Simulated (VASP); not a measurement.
# CrTe2 in VASP: notebook

Runs on CrTe2. Level: PBEsol. Tasks: single point.

All numbers are computed with VASP 6.6.1; they aren't measurements. Logs are shortened: lines on timing, memory, paths and dates and some standing lists are left out, and cuts for length are marked.

## Step 1: The cell of the first run

The cell holds a slab with vacuum, 3 atoms: a = 3.495 Å, b = 3.495 Å, c = 30.543 Å, α = 90.00°, β = 90.00°, γ = 120.00°.

## Step 2: Single point, PBEsol

File INCAR:

```
SYSTEM = CrTe2
PREC = Accurate ; ENCUT = 400
EDIFF = 1E-6 ; ISMEAR = 0
SIGMA = 0.5 ; LREAL = .False.
LASPH = .True. ; NELM = 120
ALGO = Normal ; ISIF = 2
LWAVE = .False. ; LCHARG = .False.
LDIPOL = .True. ; IDIPOL = 3
DIPOL = 0.5 0.5 0.295 ; GGA = PS
NBANDS = 19 ; GGA_COMPAT = .False.
NELMDL = -8
```

File KPOINTS:

```
regular mesh
0
Gamma
  6 6 1
  0 0 0
```

File POSCAR:

```
CrTe2
1.0
    3.4951270166      0.0000000000      0.0000000000
   -1.7475635083      3.0268687859      0.0000000000
    0.0000000000      0.0000000000     30.5428866232
Cr Te
1 2
Direct
    0.0000000000      0.0000000000      0.2946676295
    0.3333333333      0.6666666667      0.3498892729
    0.6666666667      0.3333333333      0.2394459862
```

Potentials or basis: VASP PAW PBE potentials, release 64 (Cr_pv, Te).

Run with:

```
cat potpaw_PBE.64/Cr_pv/POTCAR potpaw_PBE.64/Te/POTCAR > POTCAR
mpirun -np 1 vasp_std > vasp.out
```

OUTCAR:

```text
SYSTEM = CrTe2
   PREC = Accurate
   ENCUT = 400
   EDIFF = 1E-6
   ISMEAR = 0
   LREAL = .False.
   LASPH = .True.
   NELM = 120
   ISIF = 2
   GGA = PS
   NELMDL = -8

 ion  position               nearest neighbor table
   1  0.000  0.000  0.295-   3 2.63   3 2.63   3 2.63   2 2.63   2 2.63   2 2.63
   2  0.333  0.667  0.350-   1 2.63   1 2.63   1 2.63
   3  0.667  0.333  0.239-   1 2.63   1 2.63   1 2.63

  LATTYP: Found a hexagonal cell.
 ALAT       =     3.4951270166
 C/A-ratio  =     8.7387057690

  Lattice vectors:

 A1 = (   3.4951270166,   0.0000000000,   0.0000000000)
 A2 = (  -1.7475635083,   3.0268687859,   0.0000000000)
 A3 = (   0.0000000000,   0.0000000000,  30.5428866232)

Analysis of symmetry for initial positions (statically):
=====================================================================
 Subroutine PRICEL returns:
 Original cell was already a primitive cell.

 Routine SETGRP: Setting up the symmetry group for a
 hexagonal supercell.

 Subroutine GETGRP returns: Found 12 space group operations
 (whereof  6 operations were pure point group operations)
 out of a pool of 24 trial point group operations.

The static configuration has the point symmetry C_3v.
 The point group associated with its full space group is D_3d.

Analysis of symmetry for dynamics (positions and initial velocities):
=====================================================================
 Subroutine PRICEL returns:
 Original cell was already a primitive cell.

 Routine SETGRP: Setting up the symmetry group for a
 hexagonal supercell.

 Subroutine GETGRP returns: Found 12 space group operations
 (whereof  6 operations were pure point group operations)
 out of a pool of 24 trial point group operations.

The dynamic configuration has the point symmetry C_3v.
 The point group associated with its full space group is D_3d.

 Subroutine INISYM returns: Found 12 space group operations
 (whereof  6 operations are pure point group operations),
 and found     1 'primitive' translations

----------------------------------------------------------------------------------------

                                     Primitive cell

  volume of cell :     323.1221

  direct lattice vectors                    reciprocal lattice vectors
     3.495127017  0.000000000  0.000000000     0.286112635  0.165187207  0.000000000
    -1.747563508  3.026868786  0.000000000     0.000000000  0.330374414  0.000000000
     0.000000000  0.000000000 30.542886623     0.000000000  0.000000000  0.032740848

  length of vectors
     3.495127017  3.495127017 30.542886623     0.330374414  0.330374414  0.032740848

  position of ions in fractional coordinates (direct lattice)
     0.000000000  0.000000000  0.294667629
     0.333333333  0.666666667  0.349889273
     0.666666667  0.333333333  0.239445986

  ion indices of the primitive-cell ions
   primitive index   ion index
                 1           1
                 2           2
                 3           3

----------------------------------------------------------------------------------------

 KPOINTS: regular mesh

Automatic generation of k-mesh.
 Grid dimensions read from file:
 generate k-points for:    6    6    1

 Generating k-lattice:

  Cartesian coordinates                     Fractional coordinates (reciprocal lattice)
     0.047685439  0.027531201  0.000000000     0.166666667  0.000000000  0.000000000
     0.000000000  0.055062402  0.000000000     0.000000000  0.166666667  0.000000000
     0.000000000  0.000000000  0.032740848     0.000000000  0.000000000  1.000000000

  Length of vectors
     0.055062402  0.055062402  0.032740848

  Shift w.r.t. Gamma in fractional coordinates (k-lattice)
     0.000000000  0.000000000  0.000000000

 Subroutine IBZKPT returns following result:
 ===========================================

 Found      7 irreducible k-points:

 Following reciprocal coordinates:
            Coordinates               Weight
  0.000000  0.000000  0.000000      1.000000
  0.166667  0.000000  0.000000      6.000000
  0.333333 -0.000000  0.000000      6.000000
  0.500000  0.000000  0.000000      3.000000
  0.166667  0.166667  0.000000      6.000000
  0.333333  0.166667  0.000000     12.000000
  0.333333  0.333333  0.000000      2.000000
   k-points           NKPTS =      7   k-points in BZ     NKDIM =      7   number of bands    NBANDS=     19
   number of dos      NEDOS =    301   number of ions     NIONS =      3
   total plane-waves  NPLWV = 115200
   dimension x,y,z NGX =    24 NGY =   24 NGZ =  200
   dimension x,y,z NGXF=    48 NGYF=   48 NGZF=  400
   ions per type =               1   2
   NGX,Y,Z   is equivalent  to a cutoff of  11.42, 11.42, 10.89 a.u.
   NGXF,Y,Z  is equivalent  to a cutoff of  22.83, 22.83, 21.77 a.u.
 SYSTEM =  CrTe2
   PREC   = accura    normal or accurate (medium, high low for compatibility)
   ISTART =      0    job   : 0-new  1-cont  2-samecut
   ICHARG =      2    charge: 1-file 2-atom 10-const
   ISPIN  =      1    spin polarized calculation?
   LNONCOLLINEAR =      F non collinear calculations
   LSORBIT =      F    spin-orbit coupling
   LASPH  =      T    aspherical Exc in radial PAW
   ENCUT  =  400.0 eV  29.40 Ry    5.42 a.u.   5.70  5.70 49.81*2*pi/ulx,y,z
   NELM   =    120;   NELMIN=  2; NELMDL= -8     # of ELM steps
   EDIFF  = 0.1E-05   stopping-criterion for ELM
   LREAL  =      F    real-space projection
   EDIFFG = 0.1E-04   stopping-criterion for IOM
   NSW    =      0    number of steps for IOM
   IBRION =     -1    ionic relax: 0-MD 1-quasi-New 2-CG
   NFREE  =      0    steps in history (QN), initial steepest desc. (CG)
   ISIF   =      2    stress and relaxation
   ISYM   =      2    0-nonsym 1-usesym 2-fastsym
   POTIM  = 0.5000    time-step for ionic-motion
   TEBEG  =    0.0;   TEEND  =   0.0 temperature during run
   PSTRESS=    0.0 pullay stress
   NELECT =      24.0000    total number of electrons
   NUPDOWN=      -1.0000    fix difference up-down
   EMIN   =  10.00;   EMAX   =-10.00  energy-range for DOS
   EFERMI =   0.00;   METHOD = LEGACY
   ISMEAR =     0;   SIGMA  =   0.50  broadening in eV -4-tet -1-fermi 0-gaus
   EFERMI_NEDOS =   21; number of points for ismear=-14 and -15
   IALGO  =     38    algorithm
   IMIX   =      4    mixing-type and parameters
     AMIX     =   0.40;   BMIX     =  1.00
     AMIX_MAG =   1.60;   BMIX_MAG =  1.00
  volume/ion in A,a.u.               =     107.71       726.85
  Fermi-wavevector in a.u.,A,eV,Ry     =   0.688160  1.300435  6.443240  0.473565
  Thomas-Fermi vector in A             =   1.768882
   LORBIT       =      0    0 simple, 1 ext, 2 COOP (PROOUT), +10 PAW based schemes
   GGA     = PS    functional components
   LHFCALC =     F    Hartree Fock is set to
   AEXX    =    0.0000 exact exchange contribution
   IVDW    =     0    specifies the selected vdW correction
   LEPSILON=     F    determine dielectric tensor
   LRPA    =     F    only Hartree local field effects (RPA)
 non-spin polarized calculation
 Gauss-broadening in eV      SIGMA  =   0.50
  energy-cutoff  :      400.00
  volume of cell :      323.12
 maximum number of plane-waves:      5895
 NGX is ok and might be reduce to    24
   NGX = 11   NGY = 11   NGZ = 99

 dipolmoment           0.000000      0.000000      0.000003 electrons x Angstroem

 number of electron      23.9999996 magnetization

 dipolmoment           0.000000      0.000000     -0.000001 electrons x Angstroem

 Free energy of the ion-electron system (eV)
  ---------------------------------------------------
  ext. energy  EPLUGINS =         0.00000000
  ---------------------------------------------------
  free energy    TOTEN  =       -17.37083391 eV

  energy without entropy =      -16.98516031  energy(sigma->0) =      -17.17799711

 E-fermi :  -1.8741     XC(G=0):  -2.6775

 val. band max:       -2.0070854063   @ k =   0.3333   0.1667   0.0000
 cond. band min:      -1.7025561689   @ k =   0.3333   0.3333   0.0000
 fundamental gap:      0.3045292374
 Fermi energy:        -1.8741319648

 k-point     1 :       0.0000    0.0000    0.0000
  band No.  band energies     occupation
      1     -44.8318      2.00000
      2     -44.8318      2.00000
      3     -44.7928      2.00000
      4     -15.0864      2.00000
      5     -14.1071      2.00000
      6      -7.0791      2.00000
[... 11 lines left out ...]
     18       2.3762      0.00000
     19       2.7730      0.00000

 k-point     2 :       0.1667    0.0000    0.0000
  band No.  band energies     occupation
      1     -44.8391      2.00000
      2     -44.8335      2.00000
      3     -44.7911      2.00000
      4     -14.6909      2.00000
      5     -13.8021      2.00000
      6      -6.6617      2.00000
[... 11 lines left out ...]
     18       2.8168      0.00000
     19       3.2288      0.00000

 k-point     3 :       0.3333   -0.0000    0.0000
  band No.  band energies     occupation
      1     -44.8535      2.00000
      2     -44.8370      2.00000
      3     -44.7880      2.00000
      4     -13.6378      2.00000
      5     -13.0481      2.00000
      6      -6.4630      2.00000
[... 11 lines left out ...]
     18       3.6271      0.00000
     19       4.1174      0.00000

 k-point     4 :       0.5000    0.0000    0.0000
  band No.  band energies     occupation
      1     -44.8607      2.00000
      2     -44.8387      2.00000
      3     -44.7864      2.00000
      4     -12.6867      2.00000
      5     -12.6837      2.00000
      6      -7.8260      2.00000
[... 11 lines left out ...]
     18       2.9190      0.00000
     19       3.5708      0.00000

 k-point     5 :       0.1667    0.1667    0.0000
  band No.  band energies     occupation
      1     -44.8485      2.00000
      2     -44.8374      2.00000
      3     -44.7888      2.00000
      4     -13.9591      2.00000
      5     -13.2616      2.00000
      6      -5.9191      2.00000
[... 11 lines left out ...]
     18       3.5262      0.00000
     19       4.1335      0.00000

 k-point     6 :       0.3333    0.1667    0.0000
  band No.  band energies     occupation
      1     -44.8569      2.00000
      2     -44.8423      2.00000
      3     -44.7864      2.00000
      4     -12.8683      2.00000
      5     -12.5884      2.00000
      6      -7.1380      2.00000
[... 11 lines left out ...]
     18       3.7550      0.00000
     19       4.6815      0.00000

 k-point     7 :       0.3333    0.3333    0.0000
  band No.  band energies     occupation
      1     -44.8517      2.00000
      2     -44.8517      2.00000
      3     -44.7856      2.00000
      4     -12.3667      2.00000
      5     -12.3667      2.00000
      6      -6.6940      2.00000
[... 11 lines left out ...]
     18       4.1737      0.00000
     19       4.1737      0.00000

------------------------ aborting loop because EDIFF is reached ----------------------------------------

 vacuum level on the upper side and lower side of the slab       (xc-potential included)        -0.006        -0.006

  FORCE on cell =-STRESS in cart. coord.  units (eV):
  Direction    XX          YY          ZZ          XY          YZ          ZX
  --------------------------------------------------------------------------------------
  -------------------------------------------------------------------------------------
  Total       -1.1376350     -1.1376350     -0.5321241     -0.0000000      0.0000000     -0.0000000
  in kB       -5.6408805     -5.6408805     -2.6384989     -0.0000000      0.0000000     -0.0000000
  external PRESSURE =      -4.6400866 kB  Pullay stress =       0.0000000 kB

 VOLUME and BASIS-vectors are now :
 -----------------------------------------------------------------------------
  energy-cutoff  :      400.00
  volume of cell :      323.12
      direct lattice vectors                 reciprocal lattice vectors
     3.495127017  0.000000000  0.000000000     0.286112635  0.165187207  0.000000000
    -1.747563508  3.026868786  0.000000000     0.000000000  0.330374414  0.000000000
     0.000000000  0.000000000 30.542886623     0.000000000  0.000000000  0.032740848

 POSITION                                       TOTAL-FORCE (eV/Angst)
 -----------------------------------------------------------------------------------
      0.00000      0.00000      9.00000        -0.000000      0.000000      0.000000
     -0.00000      2.01791     10.68663         0.000000     -0.000000     -0.122131
      1.74756      1.00896      7.31337        -0.000000      0.000000      0.122131
 -----------------------------------------------------------------------------------
    total drift:                                0.000000      0.000000     -0.000126

  FREE ENERGIE OF THE ION-ELECTRON SYSTEM (eV)
  ---------------------------------------------------
  free  energy   TOTEN  =       -17.3708339143 eV

  energy  without entropy=      -16.9851603112  energy(sigma->0) =      -17.17799711

 vacuum level on the upper side and lower side of the slab         2.723         2.723
```

Run time: 61 s. Hardware: 1 thread of Intel Xeon 8481C, shared host; peak memory 0.32 GiB.

What came out:

```yaml
Free_energy: -17.3708 eV
Largest_force: 0.122 eV/Å
Band_gap_on_the_k_mesh: 0.03 eV (least direct gap 0.11 eV)
```

Forces on the atoms (eV/Å):
```
Cr   0.000  0.000  0.000
Te   0.000  0.000 -0.122
Te   0.000  0.000  0.122
```

Caveat: the smearing spreads over this small gap; so wide a smearing shifts energies and pressures; the PAW data sets were made with another functional, which shifts forces and pressure a little; spin-orbit coupling is left out, which moves the levels of the heavy elements.

## Step 3: Single point, PBEsol

File INCAR:

```
SYSTEM = CrTe2
PREC = Accurate
ENCUT = 400
EDIFF = 1E-6
ISMEAR = 1
SIGMA = 0.05
LREAL = .False.
LASPH = .True.
NELM = 120
ALGO = Normal
ISIF = 2
LWAVE = .False.
LCHARG = .True.
LDIPOL = .True.
IDIPOL = 3
DIPOL = 0.5 0.5 0.295
GGA = PS
LELF = .True.
LVHAR = .True.
LVACPOTAV = .True.
NBANDS = 19
GGA_COMPAT = .False.
NELMDL = -8
```

KPOINTS is that of step 2.

POSCAR is that of step 2.

Potentials or basis: VASP PAW PBE potentials, release 64 (Cr_pv, Te).

Run with:

```
cat potpaw_PBE.64/Cr_pv/POTCAR potpaw_PBE.64/Te/POTCAR > POTCAR
mpirun -np 1 vasp_std > vasp.out
```

OUTCAR:

```text
SYSTEM = CrTe2
   PREC = Accurate
   ENCUT = 400
   EDIFF = 1E-6
   ISMEAR = 1
   LREAL = .False.
   LASPH = .True.
   NELM = 120
   ISIF = 2
   GGA = PS
   NELMDL = -8

 ion  position               nearest neighbor table
   1  0.000  0.000  0.295-   3 2.63   3 2.63   3 2.63   2 2.63   2 2.63   2 2.63
   2  0.333  0.667  0.350-   1 2.63   1 2.63   1 2.63
   3  0.667  0.333  0.239-   1 2.63   1 2.63   1 2.63

  LATTYP: Found a hexagonal cell.
 ALAT       =     3.4951270166
 C/A-ratio  =     8.7387057690

  Lattice vectors:

 A1 = (   3.4951270166,   0.0000000000,   0.0000000000)
 A2 = (  -1.7475635083,   3.0268687859,   0.0000000000)
 A3 = (   0.0000000000,   0.0000000000,  30.5428866232)

Analysis of symmetry for initial positions (statically):
=====================================================================
 Subroutine PRICEL returns:
 Original cell was already a primitive cell.

 Routine SETGRP: Setting up the symmetry group for a
 hexagonal supercell.

 Subroutine GETGRP returns: Found 12 space group operations
 (whereof  6 operations were pure point group operations)
 out of a pool of 24 trial point group operations.

[... 154 lines left out ...]

 val. band max:       -1.7163228730   @ k =   0.5000   0.0000   0.0000
 cond. band min:      -1.7019795806   @ k =   0.3333   0.3333   0.0000
 fundamental gap:      0.0143432924
 Fermi energy:        -1.7147017760

 k-point     1 :       0.0000    0.0000    0.0000
  band No.  band energies     occupation
      1     -44.8802      2.00000
      2     -44.8802      2.00000
      3     -44.7889      2.00000
      4     -15.0755      2.00000
      5     -14.0969      2.00000
      6      -7.0717      2.00000
[... 131 lines left out ...]
      6      -6.6801      2.00000
[... 11 lines left out ...]
     18       4.1777      0.00000
     19       4.1777      0.00000

------------------------ aborting loop because EDIFF is reached ----------------------------------------

  FORCE on cell =-STRESS in cart. coord.  units (eV):
  Direction    XX          YY          ZZ          XY          YZ          ZX
  --------------------------------------------------------------------------------------
  -------------------------------------------------------------------------------------
  Total       -1.5779579     -1.5779579     -0.7062457      0.0000000      0.0000000      0.0000000
  in kB       -7.8241896     -7.8241896     -3.5018678      0.0000000      0.0000000      0.0000000
  external PRESSURE =      -6.3834156 kB  Pullay stress =       0.0000000 kB

 VOLUME and BASIS-vectors are now :
 -----------------------------------------------------------------------------
  energy-cutoff  :      400.00
  volume of cell :      323.12
      direct lattice vectors                 reciprocal lattice vectors
     3.495127017  0.000000000  0.000000000     0.286112635  0.165187207  0.000000000
    -1.747563508  3.026868786  0.000000000     0.000000000  0.330374414  0.000000000
     0.000000000  0.000000000 30.542886623     0.000000000  0.000000000  0.032740848

 POSITION                                       TOTAL-FORCE (eV/Angst)
 -----------------------------------------------------------------------------------
      0.00000      0.00000      9.00000         0.000000     -0.000000      0.000000
     -0.00000      2.01791     10.68663        -0.000000      0.000000     -0.173681
      1.74756      1.00896      7.31337         0.000000     -0.000000      0.173681
 -----------------------------------------------------------------------------------
    total drift:                                0.000000      0.000000     -0.000146

  FREE ENERGIE OF THE ION-ELECTRON SYSTEM (eV)
  ---------------------------------------------------
  free  energy   TOTEN  =       -17.1954421689 eV

  energy  without entropy=      -17.1946434186  energy(sigma->0) =      -17.19517592

 vacuum level on the upper side and lower side of the slab         2.726         2.726
```

It took 69 s on 1 thread of Intel Xeon 8481C, shared host; peak memory 0.32 GiB.

What came out:

* Free energy: -17.1954 eV
* Largest force: 0.174 eV/Å
* Band gap on the k mesh: zero (bands 12 and 13 overlap by 0.01 eV)

Forces in eV/Å, atoms in the order of the input:
```
Cr   0.000  0.000  0.000
Te   0.000  0.000 -0.174
Te   0.000  0.000  0.174
```

Caveat: the PAW data sets were made with another functional, which shifts forces and pressure a little; spin-orbit coupling is left out, which moves the levels of the heavy elements; the run has no spin polarisation. Spin polarisation is off, so any magnetic state and its effect on volume and gap are missing.

[end of part 1 of 2]

The gap in the log of VASP goes by the Fermi energy; the results here count the filled bands.